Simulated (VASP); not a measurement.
# PtS2 (P-3m1) in VASP: further runs

Aim: see how the results for PtS2 move with the level of theory and the settings. Levels: PBE, RPBE+D4, revPBE+D4, PBE+D4. Tasks: single point.

Program: VASP 6.6.1. These are calculated values, not measurements. Logs are shortened: lines on timing, memory, paths and dates and some standing lists are left out, and cuts for length are marked.

## 1. The cell of the first run

Symmetry: P-3m1, No. 164, trigonal system. The conventional cell has a = 3.582 Å, b = 3.582 Å, c = 4.931 Å, α = 90.00°, β = 90.00°, γ = 120.00°. Within 3.2 Å of Pt (site symmetry -3m) lie 6 S at 2.40 Å. Within 3.3 Å of S (site symmetry 3m) lie 3 Pt at 2.40 Å and 6 S at 3.19 to 3.25 Å.

## 2. Single point, PBE

The input, INCAR:

```
SYSTEM = PtS2
PREC = Accurate ; ENCUT = 500
EDIFF = 1E-6 ; ISMEAR = 0
SIGMA = 0.05 ; LREAL = .FALSE.
LASPH = .TRUE. ; NELM = 120
ALGO = Normal ; ISIF = 2
LWAVE = .FALSE. ; LCHARG = .FALSE.
GGA = PE ; NBANDS = 18
GGA_COMPAT = .FALSE.
```

The input, KPOINTS:

```
regular mesh
0
G
  8 8 6
  0 0 0
```

The input, POSCAR:

```
PtS2
1.0
    3.5817316512      0.0000000001      0.0000000000
   -1.7908658257      3.1018705994      0.0000000000
    0.0000000000      0.0000000000      4.9309688732
Pt S
1 2
Direct
    0.0000000000      0.0000000000      0.0000000000
    0.3333333333      0.6666666667      0.2458755320
    0.6666666667      0.3333333333      0.7541244680
```

Potentials or basis: VASP PAW PBE potentials, release 64 (Pt, S).

Launch:

```console
cat potpaw_PBE.64/Pt/POTCAR potpaw_PBE.64/S/POTCAR > POTCAR
mpirun -np 1 vasp_std > vasp.out
```

OUTCAR:

```text
SYSTEM = PtS2
   PREC = Accurate
   ENCUT = 500
   EDIFF = 1E-6
   ISMEAR = 0
   LREAL = .FALSE.
   LASPH = .TRUE.
   NELM = 120
   ISIF = 2
   GGA = PE

 ion  position               nearest neighbor table
   1  0.000  0.000  0.000-   2 2.40   3 2.40   2 2.40   3 2.40   3 2.40   2 2.40
   2  0.333  0.667  0.246-   1 2.40   1 2.40   1 2.40
   3  0.667  0.333  0.754-   1 2.40   1 2.40   1 2.40

  LATTYP: Found a hexagonal cell.
 ALAT       =     3.5817316512
 C/A-ratio  =     1.3766996954

  Lattice vectors:

 A1 = (   3.5817316512,   0.0000000001,   0.0000000000)
 A2 = (  -1.7908658257,   3.1018705994,   0.0000000000)
 A3 = (   0.0000000000,   0.0000000000,   4.9309688732)

Analysis of symmetry for initial positions (statically):
=====================================================================
 Subroutine PRICEL returns:
 Original cell was already a primitive cell.

 Routine SETGRP: Setting up the symmetry group for a
 hexagonal supercell.

 Subroutine GETGRP returns: Found 12 space group operations
 (whereof 12 operations were pure point group operations)
 out of a pool of 24 trial point group operations.

The static configuration has the point symmetry D_3d.

Analysis of symmetry for dynamics (positions and initial velocities):
=====================================================================
 Subroutine PRICEL returns:
 Original cell was already a primitive cell.

 Routine SETGRP: Setting up the symmetry group for a
 hexagonal supercell.

 Subroutine GETGRP returns: Found 12 space group operations
 (whereof 12 operations were pure point group operations)
 out of a pool of 24 trial point group operations.

The dynamic configuration has the point symmetry D_3d.

 Subroutine INISYM returns: Found 12 space group operations
 (whereof 12 operations are pure point group operations),
 and found     1 'primitive' translations

----------------------------------------------------------------------------------------

                                     Primitive cell

  volume of cell :      54.7834

  direct lattice vectors                    reciprocal lattice vectors
     3.581731651  0.000000000  0.000000000     0.279194562  0.161193056  0.000000000
    -1.790865826  3.101870599  0.000000000    -0.000000000  0.322386111  0.000000000
     0.000000000  0.000000000  4.930968873     0.000000000  0.000000000  0.202799901

  length of vectors
     3.581731651  3.581731651  4.930968873     0.322386111  0.322386111  0.202799901

  position of ions in fractional coordinates (direct lattice)
     0.000000000  0.000000000  0.000000000
     0.333333333  0.666666667  0.245875532
     0.666666667  0.333333333  0.754124468

  ion indices of the primitive-cell ions
   primitive index   ion index
                 1           1
                 2           2
                 3           3

----------------------------------------------------------------------------------------

 KPOINTS: regular mesh

Automatic generation of k-mesh.
 Grid dimensions read from file:
 generate k-points for:    8    8    6

 Generating k-lattice:

  Cartesian coordinates                     Fractional coordinates (reciprocal lattice)
     0.034899320  0.020149132  0.000000000     0.125000000  0.000000000  0.000000000
    -0.000000000  0.040298264  0.000000000     0.000000000  0.125000000  0.000000000
     0.000000000  0.000000000  0.033799984     0.000000000  0.000000000  0.166666667

  Length of vectors
     0.040298264  0.040298264  0.033799984

  Shift w.r.t. Gamma in fractional coordinates (k-lattice)
     0.000000000  0.000000000  0.000000000

 Subroutine IBZKPT returns following result:
 ===========================================

 Found     50 irreducible k-points:

 Following reciprocal coordinates:
            Coordinates               Weight
  0.000000  0.000000  0.000000      1.000000
  0.125000  0.000000  0.000000      6.000000
  0.250000  0.000000  0.000000      6.000000
  0.375000 -0.000000  0.000000      6.000000
  0.500000  0.000000  0.000000      3.000000
  0.125000  0.125000  0.000000      6.000000
[... 16 lines left out ...]
 -0.125000  0.500000  0.166667     12.000000
  0.250000  0.250000  0.166667     12.000000
 [... further k-points ...]
   k-points           NKPTS =     50   k-points in BZ     NKDIM =     50   number of bands    NBANDS=     18
   number of dos      NEDOS =    301   number of ions     NIONS =      3
   total plane-waves  NPLWV =  28224
   dimension x,y,z NGX =    28 NGY =   28 NGZ =   36
   dimension x,y,z NGXF=    56 NGYF=   56 NGZF=   72
   ions per type =               1   2
   NGX,Y,Z   is equivalent  to a cutoff of  13.00, 13.00, 12.14 a.u.
   NGXF,Y,Z  is equivalent  to a cutoff of  25.99, 25.99, 24.27 a.u.
 SYSTEM =  PtS2
   PREC   = accura    normal or accurate (medium, high low for compatibility)
   ISTART =      0    job   : 0-new  1-cont  2-samecut
   ICHARG =      2    charge: 1-file 2-atom 10-const
[... 27 lines left out ...]
  volume/ion in A,a.u.               =      18.26       123.23
  Fermi-wavevector in a.u.,A,eV,Ry     =   1.207812  2.282434 19.848318  1.458810
  Thomas-Fermi vector in A             =   2.343439
   LORBIT       =      0    0 simple, 1 ext, 2 COOP (PROOUT), +10 PAW based schemes
   GGA     = PE    functional components
   LHFCALC =     F    Hartree Fock is set to
   AEXX    =    0.0000 exact exchange contribution
   IVDW    =     0    specifies the selected vdW correction
   LEPSILON=     F    determine dielectric tensor
   LRPA    =     F    only Hartree local field effects (RPA)
 non-spin polarized calculation
 Gauss-broadening in eV      SIGMA  =   0.05
  energy-cutoff  :      500.00
  volume of cell :       54.78
 maximum number of plane-waves:      1422
 NGX is ok and might be reduce to    28

 number of electron      21.9999998 magnetization

 Free energy of the ion-electron system (eV)
  ---------------------------------------------------
  ext. energy  EPLUGINS =         0.00000000
  ---------------------------------------------------
  free energy    TOTEN  =       -15.38154141 eV

  energy without entropy =      -15.38154141  energy(sigma->0) =      -15.38154141

 E-fermi :   7.2104     XC(G=0): -10.6873

 val. band max:        6.9225237455   @ k =   0.0000   0.0000   0.0000
 cond. band min:       7.4348269203   @ k =   0.0000   0.2500   0.3333
 fundamental gap:      0.5123031749
 Fermi energy:         7.2103586963

 k-point     1 :       0.0000    0.0000    0.0000
  band No.  band energies     occupation
      1      -8.4554      2.00000
      2      -5.4601      2.00000
      3      -0.1246      2.00000
      4       0.2526      2.00000
      5       0.2526      2.00000
      6       3.0270      2.00000
[... 10 lines left out ...]
     17      14.7013      0.00000
     18      19.5802      0.00000

 k-point     2 :       0.1250    0.0000    0.0000
  band No.  band energies     occupation
      1      -8.2639      2.00000
      2      -5.5655      2.00000
      3       0.0801      2.00000
      4       0.3768      2.00000
      5       0.4171      2.00000
      6       2.7258      2.00000
[... 10 lines left out ...]
     17      15.2679      0.00000
     18      17.4052      0.00000

 k-point     3 :       0.2500    0.0000    0.0000
  band No.  band energies     occupation
      1      -7.7378      2.00000
      2      -5.8157      2.00000
      3       0.5140      2.00000
      4       0.6721      2.00000
      5       0.9372      2.00000
      6       1.7509      2.00000
[... 10 lines left out ...]
     17      15.8143      0.00000
     18      15.8466      0.00000

 k-point     4 :       0.3750   -0.0000    0.0000
  band No.  band energies     occupation
      1      -7.0448      2.00000
      2      -6.1044      2.00000
      3       0.1044      2.00000
      4       0.9102      2.00000
      5       1.3885      2.00000
      6       1.9507      2.00000
[... 375 lines left out ...]
      4       0.8516      2.00000
      5       1.8061      2.00000
      6       1.9357      2.00000
[... 10 lines left out ...]
     17      16.1964      0.00000
     18      16.6268      0.00000

 k-point    23 :      -0.1250    0.5000    0.1667
  band No.  band energies     occupation
      1      -6.7093      2.00000
      2      -6.1683      2.00000
      3      -0.2579      2.00000
      4       0.7435      2.00000
      5       1.4056      2.00000
      6       2.4857      2.00000
[... 10 lines left out ...]
     17      16.4851      0.00000
     18      17.0025      0.00000

 k-point    24 :       0.2500    0.2500    0.1667
  band No.  band energies     occupation
      1      -6.6928      2.00000
      2      -6.2023      2.00000
      3       0.2511      2.00000
      4       0.7419      2.00000
      5       1.1517      2.00000
      6       1.9923      2.00000
[... 10 lines left out ...]
     17      15.8138      0.00000
     18      16.4371      0.00000

 [... further k-points ...]

------------------------ aborting loop because EDIFF is reached ----------------------------------------

  FORCE on cell =-STRESS in cart. coord.  units (eV):
  Direction    XX          YY          ZZ          XY          YZ          ZX
  --------------------------------------------------------------------------------------
  -------------------------------------------------------------------------------------
  Total        0.7287489      0.7287489      0.7893487     -0.0000000      0.0000000     -0.0000000
  in kB       21.3127514     21.3127514     23.0850322     -0.0000000      0.0000000     -0.0000000
  external PRESSURE =      21.9035117 kB  Pullay stress =       0.0000000 kB

 VOLUME and BASIS-vectors are now :
 -----------------------------------------------------------------------------
  energy-cutoff  :      500.00
  volume of cell :       54.78
      direct lattice vectors                 reciprocal lattice vectors
     3.581731651  0.000000000  0.000000000     0.279194562  0.161193056  0.000000000
    -1.790865826  3.101870599  0.000000000    -0.000000000  0.322386111  0.000000000
     0.000000000  0.000000000  4.930968873     0.000000000  0.000000000  0.202799901

 POSITION                                       TOTAL-FORCE (eV/Angst)
 -----------------------------------------------------------------------------------
      0.00000      0.00000      0.00000         0.000000      0.000000      0.000000
     -0.00000      2.06791      1.21240        -0.000000     -0.000000     -0.036434
      1.79087      1.03396      3.71856         0.000000     -0.000000      0.036434
 -----------------------------------------------------------------------------------
    total drift:                                0.000000     -0.000000     -0.000000

  FREE ENERGIE OF THE ION-ELECTRON SYSTEM (eV)
  ---------------------------------------------------
  free  energy   TOTEN  =       -15.3815414091 eV

  energy  without entropy=      -15.3815414091  energy(sigma->0) =      -15.38154141
```

It took 43 s on 1 thread of Intel Xeon 8481C, shared host; peak memory 0.2 GiB.

What came out:

```
Free energy            : -15.3815 eV
Pressure               : 2.2 GPa
Largest force          : 0.036 eV/Å
Band gap on the k mesh : 0.51 eV (least direct gap 0.93 eV)
```

Forces on the atoms (eV/Å):
```
Pt   0.000  0.000  0.000
S    0.000  0.000 -0.036
S    0.000  0.000  0.036
```

Caveat: spin-orbit coupling is left out, which moves the levels of the heavy elements.

## 3. Single point, RPBE+D4 (15.70 Å³/atom)

This run uses another cell than the first one, of 15.70 Å³/atom.

The input, INCAR:

```
SYSTEM = PtS2
PREC = Accurate ; ENCUT = 500
EDIFF = 1E-6 ; ISMEAR = 0
SIGMA = 0.05 ; LREAL = .False.
LASPH = .True. ; NELM = 120
ALGO = Normal ; ISIF = 2
LWAVE = .False. ; LCHARG = .False.
GGA = RP ; IVDW = 13
NBANDS = 18 ; GGA_COMPAT = .False.
```

The input, KPOINTS:

```
regular mesh
0
Gamma
  8 8 6
  0 0 0
```

The input, POSCAR:

```
PtS2
1.0
    3.5569883033      0.0000000001      0.0000000000
   -1.7784941518      3.0804422315      0.0000000000
    0.0000000000      0.0000000000      4.2978581098
Pt S
1 2
Direct
    0.0000000000      0.0000000000      0.0000000000
    0.3333333333      0.6666666667      0.2784458773
    0.6666666667      0.3333333333      0.7215541227
```

Potentials or basis: VASP PAW PBE potentials, release 64 (Pt, S).

Launch:

```console
cat potpaw_PBE.64/Pt/POTCAR potpaw_PBE.64/S/POTCAR > POTCAR
mpirun -np 1 vasp_std > vasp.out
```

Run time: 39 s. Hardware: 1 thread of Intel Xeon 8481C, shared host; peak memory 0.19 GiB.

It converged, with:

```yaml
Free_energy: -16.7987 eV
Pressure: 2.9 GPa
Largest_force: 0.051 eV/Å
Band_gap_on_the_k_mesh: zero (bands 11 and 12 overlap by 0.39 eV)
Dispersion_energy_per_atom: -1.066 eV
```

Forces in eV/Å, atoms in the order of the input:
```
Pt   0.000  0.000  0.000
S    0.000  0.000 -0.051
S    0.000  0.000  0.051
```

Stress tensor (GPa, compression positive):
```
2.84 0.00 0.00
0.00 2.84 0.00
0.00 0.00 3.01
```

Levels at points of the mesh, in eV from the Fermi level:
```csv
k point,band 7,band 8,band 9,band 10,band 11,band 12,band 13,band 14,band 15,band 16
"(0.00, 0.00, 0.00)",-4.35,-2.56,-1.65,-1.65,0.42,0.61,0.61,3.08,5.46,7.23
"(0.50, 0.00, 0.00)",-4.65,-3.84,-3.69,-3.61,-3.15,0.65,2.74,5.78,6.73,6.95
"(0.00, 0.00, 0.50)",-4.49,-3.42,-2.66,-2.66,-1.60,2.56,2.56,5.68,6.51,6.51
"(0.50, 0.00, 0.50)",-3.74,-3.73,-3.32,-3.08,-1.38,0.25,1.82,4.89,5.84,8.26
```

Caveat: the dispersion term is far too large for a dense solid, which distorts pressure and volume; the PAW data sets were made with another functional, which shifts forces and pressure a little; spin-orbit coupling is left out, which moves the levels of the heavy elements.

## 4. Single point, revPBE+D4

The input, INCAR:

```
PREC     = Accurate       # precision mode
ENCUT    = 500            # plane-wave cutoff, eV
EDIFF    = 1E-6           # SCF threshold, eV
ISMEAR   = 0              # smearing method
SIGMA    = 0.05           # smearing width, eV
LREAL    = False          # projectors in reciprocal space
LASPH    = True           # aspherical terms in the spheres
NELM     = 120            # most SCF steps
ALGO     = Normal         # electronic algorithm
ISIF     = 2              # what is computed and relaxed
LWAVE    = False          # write WAVECAR
LCHARG   = False          # write CHGCAR
GGA      = RE             # functional
IVDW     = 13             # dispersion correction
NBANDS   = 18             # bands
GGA_COMPAT= False
```

The input, KPOINTS:

```
regular mesh
0
Gamma
  8 8 6
```

The input, POSCAR:

```
PtS2
1.0
    3.5851851369      0.0000000001      0.0000000000
   -1.7925925686      3.1048614058      0.0000000000
    0.0000000000      0.0000000000      4.9214737825
Pt S
1 2
Direct
    0.0000000000      0.0000000000      0.0000000000
    0.3333333333      0.6666666667      0.2475800657
    0.6666666667      0.3333333333      0.7524199343
```

Launch:

```console
cat potpaw_PBE.64/Pt/POTCAR potpaw_PBE.64/S/POTCAR > POTCAR
mpirun -np 1 vasp_std > vasp.out
```

Run time: 40 s. Hardware: 1 thread of Intel Xeon 8481C, shared host; peak memory 0.2 GiB.

Results (log left out):

- Free energy: -16.6474 eV
- Pressure: -4.0 GPa
- Largest force: 0.045 eV/Å
- Band gap on the k mesh: 0.50 eV (least direct gap 0.93 eV)
- Dispersion energy per atom: -0.812 eV

Forces in eV/Å, atoms in the order of the input:
```
Pt   0.000  0.000  0.000
S    0.000  0.000 -0.045
S    0.000  0.000  0.045
```

Stress tensor (GPa, compression positive):
```
-4.04  0.00  0.00
 0.00 -4.04  0.00
 0.00  0.00 -3.85
```

Levels at points of the mesh, in eV from the valence-band top:
```csv
k point,band 9,band 10,band 11,band 12,band 13,band 14
"(0.00, 0.00, 0.00)",-1.29,-1.29,0.00,1.68,1.68,4.35
"(0.50, 0.00, 0.00)",-3.24,-3.15,-2.63,1.18,2.37,5.32
"(0.00, 0.00, 0.50)",-1.63,-1.63,-1.31,2.40,2.40,5.48
"(0.50, 0.00, 0.50)",-2.91,-2.90,-1.46,1.31,1.90,5.05
```

Caveat: the cell stands under tension; the PAW data sets were made with another functional, which shifts forces and pressure a little; spin-orbit coupling is left out, which moves the levels of the heavy elements. A k mesh can miss the band edges.

## 5. Single point, PBE+D4

The input, INCAR:

```
ALGO = Normal ; EDIFF = 1E-6
ENCUT = 500 ; GGA = PE
GGA_COMPAT = F ; ISIF = 2
ISMEAR = 0 ; IVDW = 13
LASPH = T ; LCHARG = T
LELF = T ; LREAL = F
LVHAR = T ; LWAVE = F
NBANDS = 18 ; NELM = 120
PREC = Accurate ; SIGMA = 0.05
```

The input, KPOINTS:

```
k-points
0
Gamma
  8 8 6
```

The input, POSCAR:

```
PtS2
1.0
    3.5842190479      0.0000000001      0.0000000000
   -1.7921095241      3.1040247482      0.0000000000
    0.0000000000      0.0000000000      4.9241272043
Pt S
1 2
Direct
    0.0000000000      0.0000000000      0.0000000000
    0.3333333333      0.6666666667      0.2466197559
    0.6666666667      0.3333333333      0.7533802441
```

Launch:

```console
cat potpaw_PBE.64/Pt/POTCAR potpaw_PBE.64/S/POTCAR > POTCAR
mpirun -np 1 vasp_std > vasp.out
```

Run time: 22 s. Hardware: 1 thread of Intel Xeon 8481C, shared host; peak memory 0.2 GiB.

It converged, with:

```yaml
Free_energy: -16.6996 eV
Pressure: -1.8 GPa
Largest_force: 0.045 eV/Å
Band_gap_on_the_k_mesh: 0.49 eV (least direct gap 0.92 eV)
Dispersion_energy_per_atom: -0.440 eV
```

Forces on the atoms (eV/Å):
```
Pt   0.000  0.000  0.000
S    0.000  0.000 -0.045
S    0.000  0.000  0.045
```

Stress tensor (GPa, compression positive):
```
-1.84  0.00  0.00
 0.00 -1.84  0.00
 0.00  0.00 -1.70
```

Levels at points of the mesh, in eV from the valence-band top:
```
           k point  band 7  band 8  band 9  band 10  band 11  band 12  band 13  band 14  band 15  band 16
(0.00, 0.00, 0.00)   -3.90   -2.17   -1.29    -1.29     0.00     1.71     1.71     4.30     5.15     7.76
(0.50, 0.00, 0.00)   -3.49   -3.47   -3.25    -3.16    -2.62     1.18     2.39     5.30     6.38     7.79
(0.00, 0.00, 0.50)   -3.93   -2.84   -1.62    -1.62    -1.29     2.42     2.42     5.43     6.85     7.35
(0.50, 0.00, 0.50)   -3.29   -3.26   -2.92    -2.90    -1.45     1.33     1.90     5.03     5.25     7.64
```

Caveat: spin-orbit coupling is left out, which moves the levels of the heavy elements. As with any semilocal functional, this PBE gap is likely too small.

## 6. Overview

| level | cell | gap on the mesh (eV) | pressure (GPa) | largest force (eV/Å) |
| --- | --- | --- | --- | --- |
| PBE | a = 3.582, b = 3.582, c = 4.931 Å, angles 90.0, 90.0, 120.0°, 3 atoms, atomic positions A | 0.51 | 2.2 | 0.04 |
| RPBE+D4 | a = 3.557, b = 3.557, c = 4.298 Å, angles 90.0, 90.0, 120.0°, 3 atoms, atomic positions B | none | 2.9 | 0.05 |
| revPBE+D4 | a = 3.585, b = 3.585, c = 4.921 Å, angles 90.0, 90.0, 120.0°, 3 atoms, atomic positions C | 0.50 | -4.0 | 0.05 |
| PBE+D4 | a = 3.584, b = 3.584, c = 4.924 Å, angles 90.0, 90.0, 120.0°, 3 atoms, atomic positions D | 0.49 | -1.8 | 0.04 |

Alike in all rows: task single point; potentials or basis VASP PAW PBE potentials, release 64 (Pt, S); no spin polarisation; k mesh 8 × 8 × 6; cutoff (eV) 500; smearing gaussian 0.05 eV.

Caveats: spin-orbit coupling is left out, which moves the levels of the heavy elements; the PAW data sets were made with another functional, which shifts forces and pressure a little (at least some runs); the dispersion term is far too large for a dense solid, which distorts pressure and volume (at least some runs); the cell stands under tension (at least some runs).

Absolute energies hang on the potentials; compare differences alone.

The gap in the log of VASP goes by the Fermi energy; the results here count the filled bands.